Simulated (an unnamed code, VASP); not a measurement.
**MgCuC4N4: VASP beside the unnamed code**

```
Mg Cu C N
1.0
     6.09055    0.00000    0.00000
     0.00000    6.09055    0.00000
     0.00000    0.00000    6.09055
Mg Cu C N
1 1 4 4
Direct
  0.00000 0.00000 0.00000
  0.50000 0.50000 0.50000
  0.20627 0.20627 0.20627
  0.20627 0.79373 0.79373
  0.79373 0.20627 0.79373
  0.79373 0.79373 0.20627
  0.31682 0.31682 0.31682
  0.31682 0.68318 0.68318
  0.68318 0.31682 0.68318
  0.68318 0.68318 0.31682
```

Alike in both runs: functional PBE; k mesh 4 × 4 × 4; occupations gaussian, width 0.1 eV; collinear spin.

The unnamed code relaxed the structure, and its values are those at the end. VASP's run is a single point on that final structure, the one shown.

|  | VASP | unnamed code |
| --- | --- | --- |
| version | VASP 6.6.1 | unnamed code |
| potentials or method | VASP PAW PBE potentials, release 64 (Mg, Cu, C, N) | scalar-relativistic, plane waves, PAW |
| plane-wave cutoff (eV) | 520 | 420 |
| valence electrons in the cell | 49 | 65 |

The unnamed code gave:

| Property | Result |
| --- | --- |
| gap on the k mesh at the Fermi level (eV) | none |
| pressure (GPa) | 0.3 |
| rms of the force components (eV/Å) | 0.003 |
| net moment per atom (μB) | 0.10 |
| size of the moment on the site where the two differ most (μB) | 0.02 |

Q: What did VASP give for the same quantities?

A: gap on the k mesh at the Fermi level (eV): none; pressure (GPa): 0.7; rms of the force components (eV/Å): 0.201; net moment per atom (μB): 0.10; size of the moment on the site where the two differ most (μB): 0.04.

Site moments also hang on the region over which each program counts them. A gap of «none» marks a metal or a gap that the smearing closes. One of these differences is far larger than is usual between the two programs; its cause wasn't traced. The functional is the same, so the differences come from potentials, cutoffs and numerics. VASP's potentials hold 49 valence electrons a cell and the unnamed code's 65, so a difference there can come from the potentials and not from the codes.

Noted on VASP's run: the standard files for N, O and F lose accuracy on very short bonds.

How long it took:

|  | VASP | unnamed code |
| --- | --- | --- |
| wall time | not given | 71 s |
| run on | 1 core | 1 thread |
| processor | Intel Xeon Platinum 8275CL (Skylake/Cascade Lake) | Intel Xeon Platinum 8488C (Sapphire Rapids) |
| launch command | `mpirun -np 1 vasp_std > vasp.out` | `dft run input.yaml --threads 1 --pin off --max-ram 2560MiB --backend cpu --events-out ev --progress --plain --runs-dir out` |

Each run was timed once on a shared host, so it is rough. The unnamed code's time covers its whole relaxation, of 6 steps. The unnamed code was a development build.
